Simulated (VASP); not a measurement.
# Li (Fm-3m) in VASP: further runs

Runs on Li. Level: PBEsol. Tasks: single point.

Program: VASP 6.6.1. These are calculated values, not measurements. Logs are shortened: lines on timing, memory, paths and dates and some standing lists are left out, and cuts for length are marked.

### 1 The cell of the first run

Symmetry: Fm-3m, No. 225, cubic system. Conventional cell: a = 4.333 Å, b = 4.333 Å, c = 4.333 Å, α = 90.00°, β = 90.00°, γ = 90.00°. Within 4.0 Å of Li (site symmetry m-3m) lie 12 Li at 3.06 Å.

This isn't the form of Li at room conditions, which is bcc.

### 2 Single point, PBEsol

Contents of INCAR:

```
PREC = Accurate ; ENCUT = 750
EDIFF = 1E-6 ; ISMEAR = -1
SIGMA = 0.1 ; LREAL = F
LASPH = T ; NELM = 120
ALGO = Normal ; ISIF = 2
LWAVE = F ; LCHARG = T
GGA = PS ; LELF = T
LVHAR = T ; NBANDS = 8
GGA_COMPAT = F
```

Contents of KPOINTS:

```
Automatic mesh
0
Gamma
  16 16 16
```

Contents of POSCAR:

```
Li
1.0
    0.0000000000      2.1665783745      2.1665783745
    2.1665783745      0.0000000000      2.1665783745
    2.1665783745      2.1665783745      0.0000000000
Li
1
Direct
    0.0000000000      0.0000000000      0.0000000000
```

Potentials or basis: VASP PAW PBE potentials, release 64 (Li_sv).

Run with:

```
$ cat potpaw_PBE.64/Li_sv/POTCAR > POTCAR
$ mpirun -np 1 vasp_std > vasp.out
```

OUTCAR:

```text
PREC = Accurate
   ENCUT = 750
   EDIFF = 1E-6
   ISMEAR = -1
   LREAL = F
   LASPH = T
   NELM = 120
   ISIF = 2
   GGA = PS

 ion  position               nearest neighbor table
   1  0.000  0.000  0.000-

  LATTYP: Found a face centered cubic cell.
 ALAT       =     4.3331567490

  Lattice vectors:

 A1 = (   0.0000000000,   2.1665783745,   2.1665783745)
 A2 = (   2.1665783745,   0.0000000000,   2.1665783745)
 A3 = (   2.1665783745,   2.1665783745,   0.0000000000)

Analysis of symmetry for initial positions (statically):
=====================================================================
 Subroutine PRICEL returns:
 Original cell was already a primitive cell.

 Routine SETGRP: Setting up the symmetry group for a
 face centered cubic supercell.

 Subroutine GETGRP returns: Found 48 space group operations
 (whereof 48 operations were pure point group operations)
 out of a pool of 48 trial point group operations.

The static configuration has the point symmetry O_h .

Analysis of symmetry for dynamics (positions and initial velocities):
=====================================================================
 Subroutine PRICEL returns:
 Original cell was already a primitive cell.

 Routine SETGRP: Setting up the symmetry group for a
 face centered cubic supercell.

 Subroutine GETGRP returns: Found 48 space group operations
 (whereof 48 operations were pure point group operations)
 out of a pool of 48 trial point group operations.

The dynamic configuration has the point symmetry O_h .

 Subroutine INISYM returns: Found 48 space group operations
 (whereof 48 operations are pure point group operations),
 and found     1 'primitive' translations

----------------------------------------------------------------------------------------

                                     Primitive cell

  volume of cell :      20.3401

  direct lattice vectors                    reciprocal lattice vectors
     0.000000000  2.166578374  2.166578374    -0.230778635  0.230778635  0.230778635
     2.166578374  0.000000000  2.166578374     0.230778635 -0.230778635  0.230778635
     2.166578374  2.166578374  0.000000000     0.230778635  0.230778635 -0.230778635

  length of vectors
     3.064004521  3.064004521  3.064004521     0.399720321  0.399720321  0.399720321

  position of ions in fractional coordinates (direct lattice)
     0.000000000  0.000000000  0.000000000

  ion indices of the primitive-cell ions
   primitive index   ion index
                 1           1

----------------------------------------------------------------------------------------

 KPOINTS: Automatic mesh

Automatic generation of k-mesh.
 Grid dimensions read from file:
 generate k-points for:   16   16   16

 Generating k-lattice:

  Cartesian coordinates                     Fractional coordinates (reciprocal lattice)
    -0.014423665  0.014423665  0.014423665     0.062500000  0.000000000  0.000000000
     0.014423665 -0.014423665  0.014423665     0.000000000  0.062500000  0.000000000
     0.014423665  0.014423665 -0.014423665     0.000000000  0.000000000  0.062500000

  Length of vectors
     0.024982520  0.024982520  0.024982520

  Shift w.r.t. Gamma in fractional coordinates (k-lattice)
     0.000000000  0.000000000  0.000000000

 Subroutine IBZKPT returns following result:
 ===========================================

 Found    145 irreducible k-points:

 Following reciprocal coordinates:
            Coordinates               Weight
  0.000000  0.000000  0.000000      1.000000
  0.062500  0.000000  0.000000      8.000000
  0.125000  0.000000  0.000000      8.000000
  0.187500  0.000000  0.000000      8.000000
  0.250000  0.000000  0.000000      8.000000
  0.312500  0.000000  0.000000      8.000000
[... 16 lines left out ...]
 -0.125000  0.062500  0.000000     24.000000
 -0.062500  0.062500  0.000000     12.000000
 [... further k-points ...]
   k-points           NKPTS =    145   k-points in BZ     NKDIM =    145   number of bands    NBANDS=      8
   number of dos      NEDOS =    301   number of ions     NIONS =      1
   total plane-waves  NPLWV =  21952
   dimension x,y,z NGX =    28 NGY =   28 NGZ =   28
   dimension x,y,z NGXF=    56 NGYF=   56 NGZF=   56
   ions per type =               1
   NGX,Y,Z   is equivalent  to a cutoff of  15.19, 15.19, 15.19 a.u.
   NGXF,Y,Z  is equivalent  to a cutoff of  30.38, 30.38, 30.38 a.u.
 SYSTEM =  unknown system
   PREC   = accura    normal or accurate (medium, high low for compatibility)
   ISTART =      0    job   : 0-new  1-cont  2-samecut
   ICHARG =      2    charge: 1-file 2-atom 10-const
   ISPIN  =      1    spin polarized calculation?
   LNONCOLLINEAR =      F non collinear calculations
   LSORBIT =      F    spin-orbit coupling
   LASPH  =      T    aspherical Exc in radial PAW
   ENCUT  =  750.0 eV  55.12 Ry    7.42 a.u.   6.84  6.84  6.84*2*pi/ulx,y,z
   NELM   =    120;   NELMIN=  2; NELMDL= -5     # of ELM steps
   EDIFF  = 0.1E-05   stopping-criterion for ELM
   LREAL  =      F    real-space projection
   EDIFFG = 0.1E-04   stopping-criterion for IOM
   NSW    =      0    number of steps for IOM
   IBRION =     -1    ionic relax: 0-MD 1-quasi-New 2-CG
   NFREE  =      0    steps in history (QN), initial steepest desc. (CG)
   ISIF   =      2    stress and relaxation
   ISYM   =      2    0-nonsym 1-usesym 2-fastsym
   POTIM  = 0.5000    time-step for ionic-motion
   TEBEG  =    0.0;   TEEND  =   0.0 temperature during run
   PSTRESS=    0.0 pullay stress
   NELECT =       3.0000    total number of electrons
   NUPDOWN=      -1.0000    fix difference up-down
   EMIN   =  10.00;   EMAX   =-10.00  energy-range for DOS
   EFERMI =   0.00;   METHOD = LEGACY
   ISMEAR =    -1;   SIGMA  =   0.10  broadening in eV -4-tet -1-fermi 0-gaus
   EFERMI_NEDOS =   21; number of points for ismear=-14 and -15
   IALGO  =     38    algorithm
   IMIX   =      4    mixing-type and parameters
     AMIX     =   0.40;   BMIX     =  1.00
     AMIX_MAG =   1.60;   BMIX_MAG =  1.00
  volume/ion in A,a.u.               =      20.34       137.26
  Fermi-wavevector in a.u.,A,eV,Ry     =   0.864963  1.634543 10.179347  0.748161
  Thomas-Fermi vector in A             =   1.983137
   LORBIT       =      0    0 simple, 1 ext, 2 COOP (PROOUT), +10 PAW based schemes
   GGA     = PS    functional components
   LHFCALC =     F    Hartree Fock is set to
   AEXX    =    0.0000 exact exchange contribution
   IVDW    =     0    specifies the selected vdW correction
   LEPSILON=     F    determine dielectric tensor
   LRPA    =     F    only Hartree local field effects (RPA)
 non-spin polarized calculation
  energy-cutoff  :      750.00
  volume of cell :       20.34
 maximum number of plane-waves:       962
   NGX = 13   NGY = 13   NGZ = 13

 number of electron       2.9999998 magnetization

 Free energy of the ion-electron system (eV)
  ---------------------------------------------------
  ext. energy  EPLUGINS =         0.00000000
  ---------------------------------------------------
  free energy    TOTEN  =        -1.97738735 eV

  energy without entropy =       -1.96258862  energy(sigma->0) =       -1.96998799

 E-fermi :   0.6054     XC(G=0):  -7.0093

 val. band max:        0.6006799654   @ k =   0.5000   0.0000   0.0000
 cond. band min:       0.6180109609   @ k =   0.4375   0.3125   0.0000
 fundamental gap:      0.0173309955
 Fermi energy:         0.6054073978

 k-point     1 :       0.0000    0.0000    0.0000
  band No.  band energies     occupation
      1     -45.2921      2.00000
      2      -2.9452      2.00000
      3      14.9568      0.00000
      4      14.9568      0.00000
      5      14.9568      0.00000
      6      18.7938      0.00000
      7      18.7938      0.00000
      8      18.7938      0.00000

 k-point     2 :       0.0625    0.0000    0.0000
  band No.  band energies     occupation
      1     -45.2913      2.00000
      2      -2.8754      2.00000
      3      14.1732      0.00000
      4      14.7932      0.00000
      5      14.7932      0.00000
      6      18.1272      0.00000
      7      19.0813      0.00000
      8      19.0813      0.00000

 k-point     3 :       0.1250    0.0000    0.0000
  band No.  band energies     occupation
      1     -45.2893      2.00000
      2      -2.6656      2.00000
      3      12.4244      0.00000
      4      14.4268      0.00000
      5      14.4268      0.00000
      6      18.0306      0.00000
      7      19.7222      0.00000
      8      19.7222      0.00000

 k-point     4 :       0.1875    0.0000    0.0000
  band No.  band energies     occupation
      1     -45.2862      2.00000
      2      -2.3170      2.00000
      3      10.4693      0.00000
      4      14.0347      0.00000
      5      14.0347      0.00000
      6      18.2747      0.00000
      7      19.9492      0.00000
      8      19.9492      0.00000

 k-point     5 :       0.2500    0.0000    0.0000
  band No.  band energies     occupation
      1     -45.2826      2.00000
      2      -1.8311      2.00000
      3       8.5749      0.00000
      4      13.7061      0.00000
      5      13.7061      0.00000
      6      18.5073      0.00000
      7      19.2594      0.00000
      8      19.2594      0.00000
[... 177 lines left out ...]
 k-point    22 :      -0.1875    0.0625    0.0000
  band No.  band energies     occupation
      1     -45.2845      2.00000
      2      -2.1068      2.00000
      3       9.8398      0.00000
      4      12.7919      0.00000
      5      14.6023      0.00000
      6      18.2228      0.00000
      7      19.2755      0.00000
      8      19.6076      0.00000

 k-point    23 :      -0.1250    0.0625    0.0000
  band No.  band energies     occupation
      1     -45.2878      2.00000
      2      -2.5023      2.00000
      3      11.7628      0.00000
      4      13.1863      0.00000
      5      14.9165      0.00000
      6      17.9592      0.00000
      7      19.4493      0.00000
      8      20.4322      0.00000

 k-point    24 :      -0.0625    0.0625    0.0000
  band No.  band energies     occupation
      1     -45.2902      2.00000
      2      -2.7589      2.00000
      3      13.5138      0.00000
      4      13.7551      0.00000
      5      15.0271      0.00000
      6      17.8135      0.00000
      7      19.0434      0.00000
      8      20.2042      0.00000

 [... further k-points ...]

------------------------ aborting loop because EDIFF is reached ----------------------------------------

  FORCE on cell =-STRESS in cart. coord.  units (eV):
  Direction    XX          YY          ZZ          XY          YZ          ZX
  --------------------------------------------------------------------------------------
  -------------------------------------------------------------------------------------
  Total       -0.0258029     -0.0258029     -0.0258029      0.0000000      0.0000000     -0.0000000
  in kB       -2.0324745     -2.0324745     -2.0324745      0.0000000      0.0000000     -0.0000000
  external PRESSURE =      -2.0324745 kB  Pullay stress =       0.0000000 kB

 VOLUME and BASIS-vectors are now :
 -----------------------------------------------------------------------------
  energy-cutoff  :      750.00
  volume of cell :       20.34
      direct lattice vectors                 reciprocal lattice vectors
     0.000000000  2.166578374  2.166578374    -0.230778635  0.230778635  0.230778635
     2.166578374  0.000000000  2.166578374     0.230778635 -0.230778635  0.230778635
     2.166578374  2.166578374  0.000000000     0.230778635  0.230778635 -0.230778635

 POSITION                                       TOTAL-FORCE (eV/Angst)
 -----------------------------------------------------------------------------------
      0.00000      0.00000      0.00000         0.000000      0.000000      0.000000
 -----------------------------------------------------------------------------------
    total drift:                               -0.000000     -0.000000     -0.000000

  FREE ENERGIE OF THE ION-ELECTRON SYSTEM (eV)
  ---------------------------------------------------
  free  energy   TOTEN  =        -1.9773873549 eV

  energy  without entropy=       -1.9625886248  energy(sigma->0) =       -1.96998799
```

Run time: 29 s. Hardware: 1 thread of Intel Xeon (Emerald Rapids), shared host; peak memory 0.17 GiB.

What came out:

```yaml
Free_energy: -1.9774 eV
Pressure: -0.2 GPa
Band_gap_on_the_k_mesh: zero (an odd number of electrons rules out a gap without spin polarisation)
```

Caveat: the PAW data sets were made with another functional, which shifts forces and pressure a little.

### 3 Single point, PBEsol

This run uses another cell than the first one, of 20.14 Å³/atom.

Contents of INCAR:

```
PREC = Accurate ; ENCUT = 750
EDIFF = 1E-6 ; ISMEAR = -1
SIGMA = 0.1 ; LREAL = False
LASPH = True ; NELM = 120
ALGO = Normal ; ISIF = 2
LWAVE = False ; LCHARG = False
GGA = PS ; NBANDS = 8
GGA_COMPAT = False
```

Contents of KPOINTS:

```
regular mesh
0
Gamma
  16 16 16
```

Contents of POSCAR:

```
Li
1.0
    0.0000000000      2.1594042214      2.1594042214
    2.1594042214      0.0000000000      2.1594042214
    2.1594042214      2.1594042214      0.0000000000
Li
1
Direct
    0.0000000000      0.0000000000      0.0000000000
```

Potentials or basis: VASP PAW PBE potentials, release 64 (Li_sv).

Run with:

```
$ cat potpaw_PBE.64/Li_sv/POTCAR > POTCAR
$ mpirun -np 1 vasp_std > vasp.out
```

Wall time 21 s (1 thread of Intel Xeon (Emerald Rapids), shared host); peak memory 0.17 GiB.

It converged, with:

```
Free energy            : -1.9774 eV
Pressure               : -0.1 GPa
Band gap on the k mesh : zero (an odd number of electrons rules out a gap without spin polarisation)
```

Levels at points of the mesh, in eV from the Fermi level:
```
           k point  band 1  band 2  band 3  band 4  band 5  band 6
(0.00, 0.00, 0.00)  -45.88   -3.56   14.45   14.45   14.45   18.30
(0.50, 0.00, 0.00)  -45.86   -0.01    2.95   12.72   12.72   16.64
(0.50, 0.50, 0.00)  -45.85    1.55    4.74    8.49    8.49   10.67
```

Caveat: the PAW data sets were made with another functional, which shifts forces and pressure a little.

The gap in the log of VASP goes by the Fermi energy; the results here count the filled bands.